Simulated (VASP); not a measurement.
# Al (Fm-3m) in VASP: further runs, part 2 of 2

VASP 6.6.1. Earlier steps stand in the parts before.

## 3. Single point, PBE

This run uses another cell than the first one, of 16.49 Å³/atom.

File INCAR:

```
PREC = Accurate ; ENCUT = 500
EDIFF = 1E-6 ; ISMEAR = 1
SIGMA = 0.2 ; LREAL = False
LASPH = True ; NELM = 120
ALGO = Normal ; ISIF = 2
LWAVE = False ; LCHARG = False
GGA = PE ; NBANDS = 8
GGA_COMPAT = False
```

File KPOINTS:

```
Automatic mesh
0
Gamma
  18 18 18
```

File POSCAR:

```
Al
1.0
    0.0000000000      2.0204027483      2.0204027483
    2.0204027483      0.0000000000      2.0204027483
    2.0204027483      2.0204027483      0.0000000000
Al
1
Direct
    0.0000000000      0.0000000000      0.0000000000
```

Potentials or basis: VASP PAW PBE potentials, release 64 (Al).

Launch:

```console
$ cat potpaw_PBE.64/Al/POTCAR > POTCAR
$ mpirun -np 1 vasp_std > vasp.out
```

OUTCAR:

```text
PREC = Accurate
   ENCUT = 500
   EDIFF = 1E-6
   ISMEAR = 1
   LREAL = False
   LASPH = True
   NELM = 120
   ISIF = 2
   GGA = PE

 ion  position               nearest neighbor table
   1  0.000  0.000  0.000-

  LATTYP: Found a face centered cubic cell.
 ALAT       =     4.0408054966

  Lattice vectors:

 A1 = (   0.0000000000,   2.0204027483,   2.0204027483)
 A2 = (   2.0204027483,   0.0000000000,   2.0204027483)
 A3 = (   2.0204027483,   2.0204027483,   0.0000000000)

Analysis of symmetry for initial positions (statically):
=====================================================================
 Subroutine PRICEL returns:
 Original cell was already a primitive cell.

 Routine SETGRP: Setting up the symmetry group for a
 face centered cubic supercell.

 Subroutine GETGRP returns: Found 48 space group operations
 (whereof 48 operations were pure point group operations)
 out of a pool of 48 trial point group operations.

The static configuration has the point symmetry O_h .

Analysis of symmetry for dynamics (positions and initial velocities):
=====================================================================
 Subroutine PRICEL returns:
 Original cell was already a primitive cell.

 Routine SETGRP: Setting up the symmetry group for a
 face centered cubic supercell.

 Subroutine GETGRP returns: Found 48 space group operations
 (whereof 48 operations were pure point group operations)
 out of a pool of 48 trial point group operations.

The dynamic configuration has the point symmetry O_h .

 Subroutine INISYM returns: Found 48 space group operations
 (whereof 48 operations are pure point group operations),
 and found     1 'primitive' translations

----------------------------------------------------------------------------------------

                                     Primitive cell

  volume of cell :      16.4947

  direct lattice vectors                    reciprocal lattice vectors
     0.000000000  2.020402748  2.020402748    -0.247475411  0.247475411  0.247475411
     2.020402748  0.000000000  2.020402748     0.247475411 -0.247475411  0.247475411
     2.020402748  2.020402748  0.000000000     0.247475411  0.247475411 -0.247475411

  length of vectors
     2.857280968  2.857280968  2.857280968     0.428639985  0.428639985  0.428639985

  position of ions in fractional coordinates (direct lattice)
     0.000000000  0.000000000  0.000000000

  ion indices of the primitive-cell ions
   primitive index   ion index
                 1           1

----------------------------------------------------------------------------------------

 KPOINTS: Automatic mesh

Automatic generation of k-mesh.
 Grid dimensions read from file:
 generate k-points for:   18   18   18

 Generating k-lattice:

  Cartesian coordinates                     Fractional coordinates (reciprocal lattice)
    -0.013748634  0.013748634  0.013748634     0.055555556  0.000000000  0.000000000
     0.013748634 -0.013748634  0.013748634     0.000000000  0.055555556  0.000000000
     0.013748634  0.013748634 -0.013748634     0.000000000  0.000000000  0.055555556

  Length of vectors
     0.023813333  0.023813333  0.023813333

  Shift w.r.t. Gamma in fractional coordinates (k-lattice)
     0.000000000  0.000000000  0.000000000

 Subroutine IBZKPT returns following result:
 ===========================================

 Found    195 irreducible k-points:

 Following reciprocal coordinates:
            Coordinates               Weight
  0.000000  0.000000  0.000000      1.000000
  0.055556  0.000000  0.000000      8.000000
  0.111111  0.000000  0.000000      8.000000
  0.166667  0.000000  0.000000      8.000000
  0.222222  0.000000  0.000000      8.000000
  0.277778  0.000000  0.000000      8.000000
[... 16 lines left out ...]
 -0.277778  0.055556  0.000000     24.000000
 -0.222222  0.055556  0.000000     24.000000
 [... further k-points ...]
   k-points           NKPTS =    195   k-points in BZ     NKDIM =    195   number of bands    NBANDS=      8
   number of dos      NEDOS =    301   number of ions     NIONS =      1
   total plane-waves  NPLWV =  13824
   dimension x,y,z NGX =    24 NGY =   24 NGZ =   24
   dimension x,y,z NGXF=    48 NGYF=   48 NGZF=   48
   ions per type =               1
   NGX,Y,Z   is equivalent  to a cutoff of  13.96, 13.96, 13.96 a.u.
   NGXF,Y,Z  is equivalent  to a cutoff of  27.93, 27.93, 27.93 a.u.
 SYSTEM =  unknown system
   PREC   = accura    normal or accurate (medium, high low for compatibility)
   ISTART =      0    job   : 0-new  1-cont  2-samecut
   ICHARG =      2    charge: 1-file 2-atom 10-const
   ISPIN  =      1    spin polarized calculation?
   LNONCOLLINEAR =      F non collinear calculations
   LSORBIT =      F    spin-orbit coupling
   LASPH  =      T    aspherical Exc in radial PAW
   ENCUT  =  500.0 eV  36.75 Ry    6.06 a.u.   5.21  5.21  5.21*2*pi/ulx,y,z
   NELM   =    120;   NELMIN=  2; NELMDL= -5     # of ELM steps
   EDIFF  = 0.1E-05   stopping-criterion for ELM
   LREAL  =      F    real-space projection
   EDIFFG = 0.1E-04   stopping-criterion for IOM
   NSW    =      0    number of steps for IOM
   IBRION =     -1    ionic relax: 0-MD 1-quasi-New 2-CG
   NFREE  =      0    steps in history (QN), initial steepest desc. (CG)
   ISIF   =      2    stress and relaxation
   ISYM   =      2    0-nonsym 1-usesym 2-fastsym
   POTIM  = 0.5000    time-step for ionic-motion
   TEBEG  =    0.0;   TEEND  =   0.0 temperature during run
   PSTRESS=    0.0 pullay stress
   NELECT =       3.0000    total number of electrons
   NUPDOWN=      -1.0000    fix difference up-down
   EMIN   =  10.00;   EMAX   =-10.00  energy-range for DOS
   EFERMI =   0.00;   METHOD = LEGACY
   ISMEAR =     1;   SIGMA  =   0.20  broadening in eV -4-tet -1-fermi 0-gaus
   EFERMI_NEDOS =   21; number of points for ismear=-14 and -15
   IALGO  =     38    algorithm
   IMIX   =      4    mixing-type and parameters
     AMIX     =   0.40;   BMIX     =  1.00
     AMIX_MAG =   1.60;   BMIX_MAG =  1.00
  volume/ion in A,a.u.               =      16.49       111.31
  Fermi-wavevector in a.u.,A,eV,Ry     =   0.927543  1.752802 11.705578  0.860336
  Thomas-Fermi vector in A             =   2.053624
   LORBIT       =      0    0 simple, 1 ext, 2 COOP (PROOUT), +10 PAW based schemes
   GGA     = PE    functional components
   LHFCALC =     F    Hartree Fock is set to
   AEXX    =    0.0000 exact exchange contribution
   IVDW    =     0    specifies the selected vdW correction
   LEPSILON=     F    determine dielectric tensor
   LRPA    =     F    only Hartree local field effects (RPA)
 non-spin polarized calculation
 Methfessel and Paxton  Order N= 1 SIGMA  =   0.20
  energy-cutoff  :      500.00
  volume of cell :       16.49
 maximum number of plane-waves:       444
 NGX is ok and might be reduce to    24

 number of electron       3.0000000 magnetization

 Free energy of the ion-electron system (eV)
  ---------------------------------------------------
  ext. energy  EPLUGINS =         0.00000000
  ---------------------------------------------------
  free energy    TOTEN  =        -3.74367669 eV

  energy without entropy =       -3.74284502  energy(sigma->0) =       -3.74339947

 E-fermi :   7.9925     XC(G=0): -10.1977

 val. band max:        7.9883072851   @ k =  -0.2778   0.2778   0.0556
 cond. band min:       7.9954085506   @ k =  -0.2778   0.5000   0.2222
 fundamental gap:      0.0071012655
 Fermi energy:         7.9924939121

 k-point     1 :       0.0000    0.0000    0.0000
  band No.  band energies     occupation
      1      -3.1330      2.00000
      2      20.6247      0.00000
      3      20.6247      0.00000
      4      20.6247      0.00000
      5      22.1190      0.00000
      6      22.1190      0.00000
      7      22.1190      0.00000
      8      24.4720      0.00000
[... 243 lines left out ...]
 k-point    24 :      -0.2222    0.0556    0.0000
  band No.  band energies     occupation
      1      -1.4915      2.00000
      2      11.8452     -0.00000
      3      17.2904      0.00000
      4      20.1425      0.00000
      5      21.8884      0.00000
      6      22.9393      0.00000
      7      23.3867      0.00000
      8      25.5893      0.00000

 [... further k-points ...]

------------------------ aborting loop because EDIFF is reached ----------------------------------------

  FORCE on cell =-STRESS in cart. coord.  units (eV):
  Direction    XX          YY          ZZ          XY          YZ          ZX
  --------------------------------------------------------------------------------------
  -------------------------------------------------------------------------------------
  Total       -0.0047288     -0.0047288     -0.0047288      0.0000000     -0.0000000      0.0000000
  in kB       -0.4593212     -0.4593212     -0.4593212      0.0000000     -0.0000000      0.0000000
  external PRESSURE =      -0.4593212 kB  Pullay stress =       0.0000000 kB

 VOLUME and BASIS-vectors are now :
 -----------------------------------------------------------------------------
  energy-cutoff  :      500.00
  volume of cell :       16.49
      direct lattice vectors                 reciprocal lattice vectors
     0.000000000  2.020402748  2.020402748    -0.247475411  0.247475411  0.247475411
     2.020402748  0.000000000  2.020402748     0.247475411 -0.247475411  0.247475411
     2.020402748  2.020402748  0.000000000     0.247475411  0.247475411 -0.247475411

 POSITION                                       TOTAL-FORCE (eV/Angst)
 -----------------------------------------------------------------------------------
      0.00000      0.00000      0.00000         0.000000      0.000000      0.000000
 -----------------------------------------------------------------------------------
    total drift:                               -0.000000      0.000000      0.000000

  FREE ENERGIE OF THE ION-ELECTRON SYSTEM (eV)
  ---------------------------------------------------
  free  energy   TOTEN  =        -3.7436766932 eV

  energy  without entropy=       -3.7428450168  energy(sigma->0) =       -3.74339947
```

stdout:

```text
POSCAR found type information on POSCAR Al
 POSCAR found :  1 types and       1 ions
 scaLAPACK will be used
 LDA part: xc-table for (Slater+PW92), standard interpolation
 POSCAR, INCAR and KPOINTS ok, starting setup
 FFT: planning ... GRIDC
 FFT: planning ... GRID_SOFT
 FFT: planning ... GRID
 WAVECAR not read
 entering main loop
```

It used 21 s of CPU time on 1 thread of Intel Xeon 8481C (shared host).

What came out:

| Item | Value |
| --- | --- |
| Free energy | -3.7437 eV |
| Pressure | 0.0 GPa |
| Band gap on the k mesh | zero (an odd number of electrons rules out a gap without spin polarisation) |
